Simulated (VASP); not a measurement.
Wanted: the native input for a VASP 6.6.1 run.

```
Task                   : single point
Functional             : PBE
Potentials or basis    : VASP PAW PBE potentials, release 64 (Rb_sv, Tl_d, S)
Cutoff                 : 500 eV
k mesh                 : 4 × 3 × 2
Occupations            : gaussian, width 0.15 eV
Spin                   : no spin polarisation
Dipole correction      : no
Further INCAR settings : ALGO = Normal; EDIFF = 1e-06; NBANDS = 21
```

The structure of RbTlS lies in POSCAR:

```
RbTlS
1.0
    4.6811212123      0.0000000000      0.0000000000
    0.0000000000      5.8711008068      0.0000000000
    0.0000000000      0.0000000000      4.9128727030
Rb Tl S
1 1 1
Direct
    0.5000000000      0.0000000000      0.5000000000
    0.0000000000      0.5000000000      0.0000000000
    0.0000000000      0.0000000000      0.0000000000
```

The cell was generated, and may not be a known phase.

These files were run (other wordings do the same):

INCAR

```
ALGO = Normal
EDIFF = 1E-6
ENCUT = 500
GGA = PE
GGA_COMPAT = F
ISIF = 2
ISMEAR = 0
LASPH = T
LCHARG = T
LELF = T
LREAL = F
LVHAR = T
LWAVE = F
NBANDS = 21
NELM = 120
PREC = Accurate
SIGMA = 0.15
```

KPOINTS

```
k-points
0
Gamma
  4 3 2
```

Potentials or basis: VASP PAW PBE potentials, release 64 (Rb_sv, Tl_d, S).

Command:

```console
$ cat potpaw_PBE.64/Rb_sv/POTCAR potpaw_PBE.64/Tl_d/POTCAR potpaw_PBE.64/S/POTCAR > POTCAR
$ mpirun -np 1 vasp_std > vasp.out
```

Results of the run:

The pressure is -0.1 GPa and the band gap on the k mesh is 0.33 eV (least direct gap 0.47 eV).

Caveat: the k points lie up to 0.64 Å⁻¹ apart; spin-orbit coupling is left out, which moves the levels of the heavy elements.

It took 37 s on 1 thread of Intel(R) Xeon(R) Processor (Emerald Rapids), on a shared host, peak memory 0.25 GiB.
